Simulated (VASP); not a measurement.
# TiB16N18 (a cell with a defect) in VASP: notebook

TiB16N18 (a cell with a defect) is run at these levels: LDA, PBE; tasks: single point.

Program: VASP 6.6.1. These are calculated values, not measurements. Logs are shortened: lines on timing, memory, paths and dates and some standing lists are left out, and cuts for length are marked.

### Step 1. The cell of the first run

The cell holds a defect, 35 atoms: a = 7.465 Å, b = 7.465 Å, c = 6.495 Å, α = 90.00°, β = 90.00°, γ = 120.00°.

### Step 2. Single point, LDA

Contents of INCAR:

```
  ALGO = Normal
  EDIFF = 1E-6
  ENCUT = 520
  GGA_COMPAT = F
  ISIF = 2
  ISMEAR = -1
  LASPH = T
  LCHARG = F
  LREAL = Auto
  LWAVE = F
  NBANDS = 98
  NELECT = 152.0
  NELM = 120
  PREC = Accurate
  SIGMA = 0.01
```

Contents of KPOINTS:

```
Automatic mesh
0
Gamma
  1 1 1
  0.25 0.25 0.25
```

Contents of POSCAR:

```
TiB16N18
1.0
    7.4650312800      0.0000000000      0.0000000000
   -3.7325156400      6.4649067300      0.0000000000
    0.0000000000      0.0000000000      6.4954828800
B Ti N
16 1 18
Direct
    0.1400643400      0.1788853000      0.2494049700
    0.1409734700      0.5179007700      0.2192282400
    0.1538465200      0.4843832800      0.6826443800
    0.1407018100      0.8520258000      0.2587643600
    0.1538374500      0.8103598400      0.7443037700
    0.4678318400      0.1859012000      0.1862449100
    0.5153239200      0.1211824400      0.8025181300
    0.4790745700      0.5190713300      0.2537600800
    0.4760270700      0.8532268700      0.2319654200
    0.4998409200      0.8099973200      0.6941572400
    0.8055464300      0.1822717400      0.2352984000
    0.8499923300      0.1408139900      0.7255870500
    0.8063030800      0.5168563800      0.2587633500
    0.8185415900      0.4693106000      0.7509067600
    0.8085663600      0.8509261900      0.2574683500
    0.8247522800      0.7928164700      0.7620619000
    0.3678641800      0.3873063100      0.8482457900
    0.0749317000      0.2691008900      0.7233606900
    0.2491101100      0.0712241700      0.2753522000
    0.0402934700      0.5869398500      0.7100575900
    0.2554590200      0.4048866700      0.2019763000
    0.0407307300      0.9051114500      0.7846896600
    0.2512846900      0.7396289900      0.2283232200
    0.4357185700      0.2015743700      0.9513249400
    0.5858493500      0.0724176000      0.2258873600
    0.3759654100      0.5932806000      0.6565984100
    0.5859791000      0.4078068000      0.2698632600
    0.3864691700      0.9162242800      0.7279538600
    0.5862187800      0.7413744500      0.2443753800
    0.7297165900      0.2447794200      0.7401097200
    0.9183030700      0.0734954000      0.2497459800
    0.6973525600      0.5660677500      0.7835427000
    0.9193818900      0.4067944900      0.2329298600
    0.7235102300      0.9151489900      0.7203384600
    0.9178717800      0.7389970800      0.2678451800
```

Potentials or basis: VASP PAW LDA potentials, release 64 (B, Ti_sv, N).

Command:

```console
$ cat potpaw_LDA.64/B/POTCAR potpaw_LDA.64/Ti_sv/POTCAR potpaw_LDA.64/N/POTCAR > POTCAR
$ mpirun -np 1 vasp_std > vasp.out
```

OUTCAR:

```text
EDIFF = 1E-6
   ENCUT = 520
   ISIF = 2
   ISMEAR = -1
   LASPH = T
   LREAL = Auto
   NELECT = 152.0
   NELM = 120
   PREC = Accurate

 ion  position               nearest neighbor table
   1  0.140  0.179  0.249-  19 1.41  31 1.43  21 1.49
   2  0.141  0.518  0.219-  23 1.43  33 1.44  21 1.48
   3  0.154  0.484  0.683-  20 1.41  18 1.43  26 1.45  17 2.32
   4  0.141  0.852  0.259-  19 1.42  35 1.44  23 1.46
   5  0.154  0.810  0.744-  22 1.37  20 1.46  28 1.51
   6  0.468  0.186  0.186-  25 1.52  19 1.53  27 1.53  24 1.56
   7  0.515  0.121  0.803-  24 1.42  28 1.42  30 1.45
   8  0.479  0.519  0.254-  27 1.41  29 1.44  21 1.48
   9  0.476  0.853  0.232-  25 1.42  29 1.44  23 1.45
  10  0.500  0.810  0.694-  26 1.43  28 1.44  34 1.46
  11  0.806  0.182  0.235-  25 1.42  31 1.44  33 1.45
  12  0.850  0.141  0.726-  30 1.45  18 1.46  34 1.46
  13  0.806  0.517  0.259-  27 1.43  35 1.44  33 1.45
  14  0.819  0.469  0.751-  32 1.43  20 1.46  30 1.46
  15  0.809  0.851  0.257-  35 1.43  31 1.44  29 1.44
  16  0.825  0.793  0.762-  22 1.40  34 1.47  32 1.48
  17  0.368  0.387  0.848-  24 1.82  26 1.96  18 2.07  32 2.17   3 2.32
  18  0.075  0.269  0.723-   3 1.43  12 1.46  17 2.07
  19  0.249  0.071  0.275-   1 1.41   4 1.42   6 1.53
  20  0.040  0.587  0.710-   3 1.41  14 1.46   5 1.46
  21  0.255  0.405  0.202-   2 1.48   8 1.48   1 1.49
  22  0.041  0.905  0.785-   5 1.37  16 1.40
  23  0.251  0.740  0.228-   2 1.43   9 1.45   4 1.46
  24  0.436  0.202  0.951-   7 1.42   6 1.56  17 1.82
  25  0.586  0.072  0.226-   9 1.42  11 1.42   6 1.52
  26  0.376  0.593  0.657-  10 1.43   3 1.45  17 1.96
  27  0.586  0.408  0.270-   8 1.41  13 1.43   6 1.53
  28  0.386  0.916  0.728-   7 1.42  10 1.44   5 1.51
  29  0.586  0.741  0.244-   9 1.44   8 1.44  15 1.44
  30  0.730  0.245  0.740-   7 1.45  12 1.45  14 1.46
  31  0.918  0.073  0.250-   1 1.43  11 1.44  15 1.44
  32  0.697  0.566  0.784-  14 1.43  16 1.48  17 2.17
  33  0.919  0.407  0.233-   2 1.44  11 1.45  13 1.45
  34  0.724  0.915  0.720-  10 1.46  12 1.46  16 1.47
  35  0.918  0.739  0.268-  15 1.43  13 1.44   4 1.44

  LATTYP: Found a hexagonal cell.
 ALAT       =     7.4650312800
 C/A-ratio  =     0.8701213212

  Lattice vectors:

 A1 = (   7.4650312800,   0.0000000000,   0.0000000000)
 A2 = (  -3.7325156400,   6.4649067300,   0.0000000000)
 A3 = (   0.0000000000,   0.0000000000,   6.4954828800)

Analysis of symmetry for initial positions (statically):
=====================================================================
 Subroutine PRICEL returns:
 Original cell was already a primitive cell.
[... 173 lines left out ...]
   IBRION =     -1    ionic relax: 0-MD 1-quasi-New 2-CG
   NFREE  =      0    steps in history (QN), initial steepest desc. (CG)
   ISIF   =      2    stress and relaxation
   ISYM   =      2    0-nonsym 1-usesym 2-fastsym
   POTIM  = 0.5000    time-step for ionic-motion
   TEBEG  =    0.0;   TEEND  =   0.0 temperature during run
   PSTRESS=    0.0 pullay stress
   NELECT =     152.0000    total number of electrons
   NUPDOWN=      -1.0000    fix difference up-down
   EMIN   =  10.00;   EMAX   =-10.00  energy-range for DOS
   EFERMI =   0.00;   METHOD = LEGACY
   ISMEAR =    -1;   SIGMA  =   0.01  broadening in eV -4-tet -1-fermi 0-gaus
   EFERMI_NEDOS =   21; number of points for ismear=-14 and -15
   IALGO  =     38    algorithm
   IMIX   =      4    mixing-type and parameters
     AMIX     =   0.40;   BMIX     =  1.00
     AMIX_MAG =   1.60;   BMIX_MAG =  1.00
  volume/ion in A,a.u.               =       8.96        60.44
  Fermi-wavevector in a.u.,A,eV,Ry     =   1.286138  2.430448 22.506091  1.654151
  Thomas-Fermi vector in A             =   2.418230
   LORBIT       =      0    0 simple, 1 ext, 2 COOP (PROOUT), +10 PAW based schemes
   GGA     = CA    functional components
   LHFCALC =     F    Hartree Fock is set to
   AEXX    =    0.0000 exact exchange contribution
   IVDW    =     0    specifies the selected vdW correction
   LEPSILON=     F    determine dielectric tensor
   LRPA    =     F    only Hartree local field effects (RPA)
 non-spin polarized calculation
  energy-cutoff  :      520.00
  volume of cell :      313.48
 maximum number of plane-waves:      8452
   NGX = 27   NGY = 27   NGZ = 25

 number of electron     151.9999997 magnetization

 Free energy of the ion-electron system (eV)
  ---------------------------------------------------
  ext. energy  EPLUGINS =         0.00000000
  ---------------------------------------------------
  free energy    TOTEN  =      -322.23187442 eV

  energy without entropy =     -322.23187442  energy(sigma->0) =     -322.23187442

 E-fermi :   4.7056     XC(G=0): -10.8797

 val. band max:        4.4163387209   @ k =   0.5000  -0.2500   0.2500
 cond. band min:       5.0202443279   @ k =   0.2500   0.2500   0.2500
 fundamental gap:      0.6039056070
 Fermi energy:         4.7056262938

 k-point     1 :       0.2500    0.2500    0.2500
  band No.  band energies     occupation
      1     -52.6275      2.00000
      2     -29.5500      2.00000
      3     -29.3272      2.00000
      4     -29.0882      2.00000
      5     -15.0988      2.00000
      6     -14.6682      2.00000
[... 535 lines left out ...]
     87       8.5408      0.00000
     88       8.7906      0.00000
 [bands above 88 left out]

------------------------ aborting loop because EDIFF is reached ----------------------------------------

  FORCE on cell =-STRESS in cart. coord.  units (eV):
  Direction    XX          YY          ZZ          XY          YZ          ZX
  --------------------------------------------------------------------------------------
  -------------------------------------------------------------------------------------
  Total        9.7821779     18.3977273     15.4846236     -9.8647432     -0.2132982      0.3550834
  in kB       49.9966381     94.0306463     79.1417952    -50.4186286     -1.0901655      1.8148287
  external PRESSURE =      74.3896932 kB  Pullay stress =       0.0000000 kB

 VOLUME and BASIS-vectors are now :
 -----------------------------------------------------------------------------
  energy-cutoff  :      520.00
  volume of cell :      313.48
      direct lattice vectors                 reciprocal lattice vectors
     7.465031280  0.000000000  0.000000000     0.133957912  0.077340636  0.000000000
    -3.732515640  6.464906730  0.000000000     0.000000000  0.154681273  0.000000000
     0.000000000  0.000000000  6.495482880     0.000000000  0.000000000  0.153953142

 POSITION                                       TOTAL-FORCE (eV/Angst)
 -----------------------------------------------------------------------------------
      0.37789      1.15648      1.62001        -0.096530      0.048989     -0.053085
     -0.88070      3.34818      1.42399        -0.184794      0.116706      0.040257
     -0.65950      3.13149      4.43410         0.267473     -0.044446      0.017425
     -2.12986      5.50827      1.68080        -0.160882      0.078506      0.046747
     -1.87628      5.23890      4.83461         0.127272      0.004267     -0.104574
      2.79850      1.20183      1.20975        -0.117261      0.065301      0.043118
[... 27 lines left out ...]
      1.98522      5.91635      4.67895        -0.095071      0.128349     -0.019699
      4.09362      4.77755      1.73978         0.167633     -0.089145     -0.032146
 -----------------------------------------------------------------------------------
    total drift:                                0.010544      0.001143      0.000123

  FREE ENERGIE OF THE ION-ELECTRON SYSTEM (eV)
  ---------------------------------------------------
  free  energy   TOTEN  =      -322.2318744207 eV

  energy  without entropy=     -322.2318744207  energy(sigma->0) =     -322.23187442
```

OSZICAR:

```text
N       E                     dE             d eps       ncg     rms          rms(c)
DAV:   1     0.998257264725E+03    0.99826E+03   -0.77588E+04  1200   0.150E+03
DAV:   2    -0.250773758335E+03   -0.12490E+04   -0.11850E+04  1410   0.362E+02
DAV:   3    -0.363062470395E+03   -0.11229E+03   -0.11069E+03  1442   0.116E+02
[... 15 lines left out ...]
DAV:  19    -0.322232036804E+03    0.47588E-03   -0.71764E-04  1568   0.853E-02    0.834E-02
DAV:  20    -0.322231905725E+03    0.13108E-03   -0.35352E-04  1560   0.580E-02    0.375E-02
DAV:  21    -0.322231875719E+03    0.30006E-04   -0.10272E-04  1680   0.305E-02    0.118E-02
DAV:  22    -0.322231874477E+03    0.12421E-05   -0.14016E-05  1400   0.120E-02    0.687E-03
DAV:  23    -0.322231874421E+03    0.56272E-07   -0.27033E-06   912   0.530E-03
   1 F= -.32223187E+03 E0= -.32223187E+03  d E =-.456156E-13
```

stdout:

```text
POSCAR found type information on POSCAR B TiN
 POSCAR found :  3 types and      35 ions
 scaLAPACK will be used
 LDA part: xc-table for (Slater(with rela. corr.)+CA(PZ))
 , standard interpolation
 POSCAR, INCAR and KPOINTS ok, starting setup
 FFT: planning ... GRIDC
 FFT: planning ... GRID_SOFT
 FFT: planning ... GRID
 WAVECAR not read
 entering main loop
 the old and the new charge density differ
 old charge density:   150.00000 new  152.00000
    0.381E+01
```

Run time: 9.1 min. Hardware: 1 thread of Intel Xeon 8481C, shared host; peak memory 0.38 GiB.

What came out:

| Item | Value |
| --- | --- |
| Free energy | -322.2319 eV |
| Largest force | 0.348 eV/Å |

Forces in eV/Å, atoms in the order of the input:
```
B   -0.097  0.049 -0.053
B   -0.185  0.117  0.040
B    0.267 -0.044  0.017
B   -0.161  0.079  0.047
B    0.127  0.004 -0.105
B   -0.117  0.065  0.043
B    0.081 -0.079 -0.118
B   -0.064  0.092 -0.066
B   -0.227  0.066  0.043
B    0.144 -0.143 -0.101
B   -0.195  0.146 -0.010
B    0.169 -0.111  0.015
B   -0.166  0.096  0.003
B    0.153 -0.024 -0.115
B   -0.139  0.081  0.019
B   -0.009 -0.009  0.031
Ti   0.109  0.176 -0.029
N   -0.258  0.104  0.050
N    0.080 -0.100 -0.324
N   -0.277  0.080  0.097
N    0.210 -0.062 -0.062
N   -0.004 -0.264 -0.079
N    0.178 -0.089  0.075
N   -0.069 -0.013  0.060
N    0.124 -0.054  0.001
N   -0.214  0.070  0.234
N    0.100  0.024 -0.278
N   -0.114  0.061  0.241
N    0.182 -0.187  0.036
N   -0.059 -0.006  0.269
N    0.195 -0.116 -0.015
N    0.004  0.044  0.056
N    0.157 -0.094  0.029
N   -0.095  0.128 -0.020
N    0.168 -0.089 -0.032
```

Caveat: the cell carries a net charge on a neutralising background, which shifts energy and pressure; the cell is charged against a uniform background, so pressure and absolute levels hang on convention.

### Step 3. Single point, PBE

Contents of INCAR:

```
SYSTEM = TiB16N18
PREC = Accurate ; ENCUT = 520
EDIFF = 1E-6 ; ISMEAR = -1
SIGMA = 0.01 ; LREAL = Auto
LASPH = .TRUE. ; NELM = 120
ALGO = Normal ; ISIF = 2
LWAVE = .FALSE. ; LCHARG = .FALSE.
GGA = PE ; NELECT = 152.0
NBANDS = 98 ; GGA_COMPAT = .FALSE.
```

KPOINTS is that of step 2.

Contents of POSCAR:

```
TiB16N18
1.0
    7.4650312800      0.0000000000      0.0000000000
   -3.7325156400      6.4649067300      0.0000000000
    0.0000000000      0.0000000000      6.4954828800
B Ti N
16 1 18
Direct
    0.1256724673      0.1903940848      0.2526198637
    0.1263929922      0.5254688338      0.2407188240
    0.1757297287      0.4775103693      0.7273317607
    0.1270242718      0.8606311324      0.2604545391
    0.1826121630      0.8052597226      0.7583259153
    0.4558089607      0.1971137486      0.1811708262
    0.5354384174      0.1180253686      0.8267645530
    0.4608093184      0.5261194232      0.2555742245
    0.4612034009      0.8608534094      0.2407974940
    0.5215822684      0.7967706597      0.7222865623
    0.7910059593      0.1904437375      0.2418750121
    0.8648370963      0.1339222724      0.7238391798
    0.7911174043      0.5247549797      0.2631738135
    0.8459131195      0.4674605723      0.7594771769
    0.7934311679      0.8584230572      0.2520801040
    0.8559264350      0.7924145257      0.7208554139
    0.3815336788      0.3104490264      0.7051980714
    0.0841853066      0.2612693532      0.6995304405
    0.2358387938      0.0813068188      0.2648451288
    0.0686398435      0.5820716612      0.7767965975
    0.2373268380      0.4144519189      0.2358323512
    0.0794166941      0.9125285555      0.7238524197
    0.2373619862      0.7481851173      0.2473094040
    0.4405660199      0.2192599305      0.9420343511
    0.5710765764      0.0809289324      0.2295837011
    0.3940727418      0.5787556041      0.6966393544
    0.5691792909      0.4147787605      0.2736304649
    0.4129000537      0.9077445731      0.7641715161
    0.5710743915      0.7487441354      0.2469653188
    0.7472039075      0.2388543353      0.7630622837
    0.9031397942      0.0808175619      0.2474641269
    0.7316129368      0.5668063211      0.7283844923
    0.9034305097      0.4143594195      0.2484166350
    0.7455207740      0.9091945554      0.7158379270
    0.9037264947      0.7473690189      0.2585933996
```

Potentials or basis: VASP PAW PBE potentials, release 64 (B, Ti_sv, N).

Command:

```console
$ cat potpaw_PBE.64/B/POTCAR potpaw_PBE.64/Ti_sv/POTCAR potpaw_PBE.64/N/POTCAR > POTCAR
$ mpirun -np 1 vasp_std > vasp.out
```

Run time: 9.9 min. Hardware: 1 thread of Intel Xeon (Emerald Rapids), shared host; peak memory 0.43 GiB.

The run converged. Its results:

| Item | Value |
| --- | --- |
| Free energy | -293.0381 eV |
| Largest force | 0.452 eV/Å |

Forces in eV/Å, atoms in the order of the input:
```
B   -0.187  0.103 -0.007
B   -0.217  0.108  0.070
B    0.252 -0.147  0.017
B   -0.247  0.089 -0.001
B    0.116 -0.074 -0.011
B   -0.128  0.072 -0.008
B   -0.002  0.039 -0.019
B   -0.193  0.135 -0.064
B   -0.235  0.129  0.000
B    0.250 -0.167  0.017
B   -0.221  0.153 -0.013
B    0.259 -0.061 -0.054
B   -0.196  0.110  0.040
B    0.143 -0.034 -0.012
B   -0.190  0.124 -0.009
B    0.240 -0.079 -0.018
Ti   0.056 -0.050 -0.445
N   -0.110 -0.146  0.133
N    0.106 -0.066 -0.037
N   -0.187  0.120 -0.005
N    0.126 -0.060  0.043
N    0.030  0.064 -0.077
N    0.162 -0.086  0.043
N   -0.024 -0.040  0.188
N    0.061 -0.079  0.052
N    0.068  0.145  0.244
N    0.120 -0.047 -0.002
N   -0.130  0.102  0.000
N    0.124 -0.151 -0.008
N   -0.089  0.046  0.029
N    0.159 -0.114 -0.031
N   -0.012 -0.074 -0.147
N    0.110 -0.067  0.037
N   -0.179  0.087  0.030
N    0.164 -0.081  0.025
```

Levels at points of the mesh, in eV from the Fermi level:
```tsv
k point	band 73	band 74	band 75	band 76	band 77	band 78	band 79	band 80
(0.25, 0.25, 0.25)	-1.56	-1.09	-0.85	-0.51	1.08	1.36	1.91	2.64
```

Caveat: the cell carries a net charge on a neutralising background, which shifts energy and pressure; the cell is charged against a uniform background, so pressure and absolute levels hang on convention.

(Part 1 of 3 ends here.)
